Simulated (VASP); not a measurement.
# Co2WCl6 (Fm-3m) in VASP: single point with PBEsol

Aim: the single point of Co2WCl6 with PBEsol.

All numbers are computed with VASP 6.6.1; they aren't measurements. Logs are shortened: lines on timing, memory, paths and dates and some standing lists are left out, and cuts for length are marked.

## Step 1: The cell of the first run

Symmetry: Fm-3m, No. 225, cubic system. The conventional cell has a = 9.176 Å, b = 9.176 Å, c = 9.176 Å, α = 90.00°, β = 90.00°, γ = 90.00°. W (site symmetry m-3m) has 6 Cl at 2.17 Å within 2.9 Å. Co (site symmetry -43m) has 12 Cl at 3.25 Å and 4 W at 3.97 Å within 4.3 Å. Within 2.9 Å of Cl (site symmetry 4mm) lie 1 W at 2.17 Å.

## Step 2: Single point, PBEsol

Input file INCAR:

```
  PREC = Accurate
  ENCUT = 540
  EDIFF = 1E-6
  ISMEAR = 1
  SIGMA = 0.05
  LREAL = F
  LASPH = T
  NELM = 300
  ALGO = All
  ISIF = 2
  LWAVE = F
  LCHARG = F
  GGA = PS
  NBANDS = 47
  GGA_COMPAT = F
  ISEARCH = 1
  KPAR = 4
```

Input file KPOINTS:

```
regular mesh
0
Gamma
  4 4 4
```

Input file POSCAR:

```
Co2WCl6
1.0
    0.0000000000      4.5879510000      4.5879510000
    4.5879510000      0.0000000000      4.5879510000
    4.5879510000      4.5879510000      0.0000000000
W Co Cl
1 2 6
Direct
    0.0000000000      0.0000000000      0.0000000000
    0.2500000000      0.2500000000      0.2500000000
    0.7500000000      0.7500000000      0.7500000000
    0.2370000000      0.7630000000      0.7630000000
    0.7630000000      0.2370000000      0.7630000000
    0.7630000000      0.2370000000      0.2370000000
    0.2370000000      0.7630000000      0.2370000000
    0.7630000000      0.7630000000      0.2370000000
    0.2370000000      0.2370000000      0.7630000000
```

Potentials or basis: VASP PAW PBE potentials, release 64 (W_sv, Co, Cl).

Run with:

```console
> cat potpaw_PBE.64/W_sv/POTCAR potpaw_PBE.64/Co/POTCAR potpaw_PBE.64/Cl/POTCAR > POTCAR
> mpirun -np 4 vasp_std > vasp.out
```

OUTCAR:

```text
PREC = Accurate
   ENCUT = 540
   EDIFF = 1E-6
   ISMEAR = 1
   LREAL = F
   LASPH = T
   NELM = 300
   ISIF = 2
   GGA = PS

 ion  position               nearest neighbor table
   1  0.000  0.000  0.000-   4 2.17   5 2.17   6 2.17   7 2.17   8 2.17   9 2.17
   2  0.250  0.250  0.250-
   3  0.750  0.750  0.750-
   4  0.237  0.763  0.763-   1 2.17
   5  0.763  0.237  0.763-   1 2.17
   6  0.763  0.237  0.237-   1 2.17
   7  0.237  0.763  0.237-   1 2.17
   8  0.763  0.763  0.237-   1 2.17
   9  0.237  0.237  0.763-   1 2.17

  LATTYP: Found a face centered cubic cell.
 ALAT       =     9.1759020000

  Lattice vectors:

 A1 = (   0.0000000000,   4.5879510000,   4.5879510000)
 A2 = (   4.5879510000,   0.0000000000,   4.5879510000)
 A3 = (   4.5879510000,   4.5879510000,   0.0000000000)

Analysis of symmetry for initial positions (statically):
=====================================================================
 Subroutine PRICEL returns:
 Original cell was already a primitive cell.

 Routine SETGRP: Setting up the symmetry group for a
 face centered cubic supercell.

 Subroutine GETGRP returns: Found 48 space group operations
 (whereof 48 operations were pure point group operations)
 out of a pool of 48 trial point group operations.

The static configuration has the point symmetry O_h .

Analysis of symmetry for dynamics (positions and initial velocities):
=====================================================================
 Subroutine PRICEL returns:
 Original cell was already a primitive cell.

 Routine SETGRP: Setting up the symmetry group for a
 face centered cubic supercell.

 Subroutine GETGRP returns: Found 48 space group operations
 (whereof 48 operations were pure point group operations)
 out of a pool of 48 trial point group operations.

The dynamic configuration has the point symmetry O_h .

 Subroutine INISYM returns: Found 48 space group operations
 (whereof 48 operations are pure point group operations),
 and found     1 'primitive' translations

----------------------------------------------------------------------------------------

                                     Primitive cell

  volume of cell :     193.1463

  direct lattice vectors                    reciprocal lattice vectors
     0.000000000  4.587951000  4.587951000    -0.108981112  0.108981112  0.108981112
     4.587951000  0.000000000  4.587951000     0.108981112 -0.108981112  0.108981112
     4.587951000  4.587951000  0.000000000     0.108981112  0.108981112 -0.108981112

  length of vectors
     6.488342528  6.488342528  6.488342528     0.188760822  0.188760822  0.188760822

  position of ions in fractional coordinates (direct lattice)
     0.000000000  0.000000000  0.000000000
     0.250000000  0.250000000  0.250000000
     0.750000000  0.750000000  0.750000000
     0.237000000  0.763000000  0.763000000
     0.763000000  0.237000000  0.763000000
     0.763000000  0.237000000  0.237000000
     0.237000000  0.763000000  0.237000000
     0.763000000  0.763000000  0.237000000
     0.237000000  0.237000000  0.763000000

  ion indices of the primitive-cell ions
   primitive index   ion index
                 1           1
                 2           2
                 3           3
                 4           4
                 5           5
                 6           6
                 7           7
                 8           8
                 9           9

----------------------------------------------------------------------------------------

 KPOINTS: regular mesh

Automatic generation of k-mesh.
 Grid dimensions read from file:
 generate k-points for:    4    4    4

 Generating k-lattice:

  Cartesian coordinates                     Fractional coordinates (reciprocal lattice)
    -0.027245278  0.027245278  0.027245278     0.250000000  0.000000000  0.000000000
     0.027245278 -0.027245278  0.027245278     0.000000000  0.250000000  0.000000000
     0.027245278  0.027245278 -0.027245278     0.000000000  0.000000000  0.250000000

  Length of vectors
     0.047190206  0.047190206  0.047190206

  Shift w.r.t. Gamma in fractional coordinates (k-lattice)
     0.000000000  0.000000000  0.000000000

 Subroutine IBZKPT returns following result:
 ===========================================

 Found      8 irreducible k-points:

 Following reciprocal coordinates:
            Coordinates               Weight
  0.000000  0.000000  0.000000      1.000000
  0.250000  0.000000  0.000000      8.000000
  0.500000  0.000000  0.000000      4.000000
  0.250000  0.250000  0.000000      6.000000
  0.500000  0.250000  0.000000     24.000000
 -0.250000  0.250000  0.000000     12.000000
  0.500000  0.500000  0.000000      3.000000
 -0.250000  0.500000  0.250000      6.000000
   k-points           NKPTS =      8   k-points in BZ     NKDIM =      8   number of bands    NBANDS=     47
   number of dos      NEDOS =    301   number of ions     NIONS =      9
   total plane-waves  NPLWV = 125000
   dimension x,y,z NGX =    50 NGY =   50 NGZ =   50
   dimension x,y,z NGXF=   100 NGYF=  100 NGZF=  100
   ions per type =               1   2   6
   NGX,Y,Z   is equivalent  to a cutoff of  12.81, 12.81, 12.81 a.u.
   NGXF,Y,Z  is equivalent  to a cutoff of  25.62, 25.62, 25.62 a.u.
 SYSTEM =  unknown system
   PREC   = accura    normal or accurate (medium, high low for compatibility)
   ISTART =      0    job   : 0-new  1-cont  2-samecut
   ICHARG =      2    charge: 1-file 2-atom 10-const
   ISPIN  =      1    spin polarized calculation?
   LNONCOLLINEAR =      F non collinear calculations
   LSORBIT =      F    spin-orbit coupling
   LASPH  =      T    aspherical Exc in radial PAW
   ENCUT  =  540.0 eV  39.69 Ry    6.30 a.u.  12.29 12.29 12.29*2*pi/ulx,y,z
   NELM   =    300;   NELMIN=  2; NELMDL= -5     # of ELM steps
   EDIFF  = 0.1E-05   stopping-criterion for ELM
   LREAL  =      F    real-space projection
   EDIFFG = 0.1E-04   stopping-criterion for IOM
   NSW    =      0    number of steps for IOM
   IBRION =     -1    ionic relax: 0-MD 1-quasi-New 2-CG
   NFREE  =      0    steps in history (QN), initial steepest desc. (CG)
   ISIF   =      2    stress and relaxation
   ISYM   =      2    0-nonsym 1-usesym 2-fastsym
   POTIM  = 0.5000    time-step for ionic-motion
   TEBEG  =    0.0;   TEEND  =   0.0 temperature during run
   PSTRESS=    0.0 pullay stress
   NELECT =      74.0000    total number of electrons
   NUPDOWN=      -1.0000    fix difference up-down
   EMIN   =  10.00;   EMAX   =-10.00  energy-range for DOS
   EFERMI =   0.00;   METHOD = LEGACY
   ISMEAR =     1;   SIGMA  =   0.05  broadening in eV -4-tet -1-fermi 0-gaus
   EFERMI_NEDOS =   21; number of points for ismear=-14 and -15
   IALGO  =     58    algorithm
   IMIX   =      4    mixing-type and parameters
     AMIX     =   0.40;   BMIX     =  1.00
     AMIX_MAG =   1.60;   BMIX_MAG =  1.00
  volume/ion in A,a.u.               =      21.46       144.82
  Fermi-wavevector in a.u.,A,eV,Ry     =   1.189022  2.246926 19.235561  1.413774
  Thomas-Fermi vector in A             =   2.325139
   LORBIT       =      0    0 simple, 1 ext, 2 COOP (PROOUT), +10 PAW based schemes
   GGA     = PS    functional components
   LHFCALC =     F    Hartree Fock is set to
   AEXX    =    0.0000 exact exchange contribution
   IVDW    =     0    specifies the selected vdW correction
   LEPSILON=     F    determine dielectric tensor
   LRPA    =     F    only Hartree local field effects (RPA)
 non-spin polarized calculation
 Methfessel and Paxton  Order N= 1 SIGMA  =   0.05
  energy-cutoff  :      540.00
  volume of cell :      193.15
 maximum number of plane-waves:      5577
 NGX is ok and might be reduce to    50

 number of electron      73.9999983 magnetization

 Free energy of the ion-electron system (eV)
  ---------------------------------------------------
  ext. energy  EPLUGINS =         0.00000000
  ---------------------------------------------------
  free energy    TOTEN  =       -35.89280243 eV

  energy without entropy =      -35.88856695  energy(sigma->0) =      -35.89139061

 E-fermi :   4.2942     XC(G=0):  -9.6873

 val. band max:        4.2892480207   @ k =   0.5000   0.0000   0.0000
 cond. band min:       4.2976261977   @ k =   0.5000   0.5000   0.0000
 fundamental gap:      0.0083781770
 Fermi energy:         4.2942472607

 k-point     1 :       0.0000    0.0000    0.0000
  band No.  band energies     occupation
      1     -70.7419      2.00000
      2     -35.2118      2.00000
      3     -35.2118      2.00000
      4     -35.2118      2.00000
      5     -13.1944      2.00000
      6     -11.9263      2.00000
[... 39 lines left out ...]
     46       9.9146      0.00000
     47      10.7749      0.00000

 k-point     2 :       0.2500    0.0000    0.0000
  band No.  band energies     occupation
      1     -70.7419      2.00000
      2     -35.2118      2.00000
      3     -35.2118      2.00000
      4     -35.2118      2.00000
      5     -13.1023      2.00000
      6     -11.9822      2.00000
[... 39 lines left out ...]
     46       9.8413      0.00000
     47      10.3483      0.00000

 k-point     3 :       0.5000    0.0000    0.0000
  band No.  band energies     occupation
      1     -70.7419      2.00000
      2     -35.2118      2.00000
      3     -35.2118      2.00000
      4     -35.2118      2.00000
      5     -12.9868      2.00000
      6     -12.0241      2.00000
[... 39 lines left out ...]
     46       9.0675      0.00000
     47       9.0837      0.00000

 k-point     4 :       0.2500    0.2500    0.0000
  band No.  band energies     occupation
      1     -70.7419      2.00000
      2     -35.2118      2.00000
      3     -35.2118      2.00000
      4     -35.2118      2.00000
      5     -13.0743      2.00000
      6     -12.0790      2.00000
[... 39 lines left out ...]
     46      10.2142      0.00000
     47      10.3730      0.00000

 k-point     5 :       0.5000    0.2500    0.0000
  band No.  band energies     occupation
      1     -70.7419      2.00000
      2     -35.2118      2.00000
      3     -35.2118      2.00000
      4     -35.2118      2.00000
      5     -12.9600      2.00000
      6     -12.1556      2.00000
[... 39 lines left out ...]
     46       8.9547      0.00000
     47       9.6833      0.00000

 k-point     6 :      -0.2500    0.2500    0.0000
  band No.  band energies     occupation
      1     -70.7419      2.00000
      2     -35.2118      2.00000
      3     -35.2118      2.00000
      4     -35.2118      2.00000
      5     -12.9956      2.00000
      6     -12.0980      2.00000
[... 39 lines left out ...]
     46       9.3171      0.00000
     47       9.4566      0.00000

 k-point     7 :       0.5000    0.5000    0.0000
  band No.  band energies     occupation
      1     -70.7419      2.00000
      2     -35.2118      2.00000
      3     -35.2118      2.00000
      4     -35.2118      2.00000
      5     -12.9330      2.00000
      6     -12.1952      2.00000
[... 39 lines left out ...]
     46       8.7488      0.00000
     47       9.6820      0.00000

 k-point     8 :      -0.2500    0.5000    0.2500
  band No.  band energies     occupation
      1     -70.7419      2.00000
      2     -35.2118      2.00000
      3     -35.2118      2.00000
      4     -35.2118      2.00000
      5     -12.9206      2.00000
      6     -12.1987      2.00000
[... 39 lines left out ...]
     46       8.8296      0.00000
     47       9.1165      0.00000

------------------------ aborting loop because EDIFF is reached ----------------------------------------

  FORCE on cell =-STRESS in cart. coord.  units (eV):
  Direction    XX          YY          ZZ          XY          YZ          ZX
  --------------------------------------------------------------------------------------
  -------------------------------------------------------------------------------------
  Total       11.1441355     11.1441355     11.1441355      0.0000000     -0.0000000      0.0000000
  in kB       92.4422817     92.4422817     92.4422817      0.0000000     -0.0000000      0.0000000
  external PRESSURE =      92.4422817 kB  Pullay stress =       0.0000000 kB

 VOLUME and BASIS-vectors are now :
 -----------------------------------------------------------------------------
  energy-cutoff  :      540.00
  volume of cell :      193.15
      direct lattice vectors                 reciprocal lattice vectors
     0.000000000  4.587951000  4.587951000    -0.108981112  0.108981112  0.108981112
     4.587951000  0.000000000  4.587951000     0.108981112 -0.108981112  0.108981112
     4.587951000  4.587951000  0.000000000     0.108981112  0.108981112 -0.108981112

 POSITION                                       TOTAL-FORCE (eV/Angst)
 -----------------------------------------------------------------------------------
      0.00000      0.00000      0.00000        -0.000000      0.000000      0.000000
      2.29398      2.29398      2.29398        -0.000000     -0.000000      0.000000
      6.88193      6.88193      6.88193         0.000000      0.000000      0.000000
      7.00121      4.58795      4.58795        -3.564611      0.000000      0.000000
      4.58795      7.00121      4.58795        -0.000000     -3.564611      0.000000
      2.17469      4.58795      4.58795         3.564611      0.000000      0.000000
      4.58795      2.17469      4.58795        -0.000000      3.564611      0.000000
      4.58795      4.58795      7.00121        -0.000000      0.000000     -3.564611
      4.58795      4.58795      2.17469        -0.000000      0.000000      3.564611
 -----------------------------------------------------------------------------------
    total drift:                                0.000000      0.000000     -0.000000

  FREE ENERGIE OF THE ION-ELECTRON SYSTEM (eV)
  ---------------------------------------------------
  free  energy   TOTEN  =       -35.8928024348 eV

  energy  without entropy=      -35.8885671572  energy(sigma->0) =      -35.89139068
```

It took 87 s on 4 MPI ranks of AMD EPYC 7R43 (Zen 3), shared host; peak memory 0.41 GiB.

Results:

```
Free energy            : -35.8928 eV
Pressure               : 9.2 GPa
Largest force          : 3.565 eV/Å
Band gap on the k mesh : zero (bands 37 and 38 overlap by 0.11 eV)
```

Forces on the atoms (eV/Å):
```
W    0.000  0.000  0.000
Co   0.000  0.000  0.000
Co   0.000  0.000  0.000
Cl  -3.565  0.000  0.000
Cl   0.000 -3.565  0.000
Cl   3.565  0.000  0.000
Cl   0.000  3.565  0.000
Cl   0.000  0.000 -3.565
Cl   0.000  0.000  3.565
```

Levels at points of the mesh, in eV from the Fermi level:
```csv
k point,band 35,band 36,band 37,band 38,band 39,band 40
"(0.00, 0.00, 0.00)",-0.17,-0.17,-0.17,-0.09,-0.09,-0.07
"(0.50, 0.00, 0.00)",-0.15,-0.01,-0.01,0.04,0.04,0.62
"(0.50, 0.50, 0.00)",-0.01,0.00,0.02,0.06,0.06,1.10
```

Caveat: the cell stands under pressure; the PAW data sets were made with another functional, which shifts forces and pressure a little; spin-orbit coupling is left out, which moves the levels of the heavy elements; the run has no spin polarisation; semilocal functionals often make such compounds metallic where correlation or magnetic order opens a gap, which also shifts bond lengths. Spin polarisation is off, so any magnetic state and its effect on volume and gap are missing.
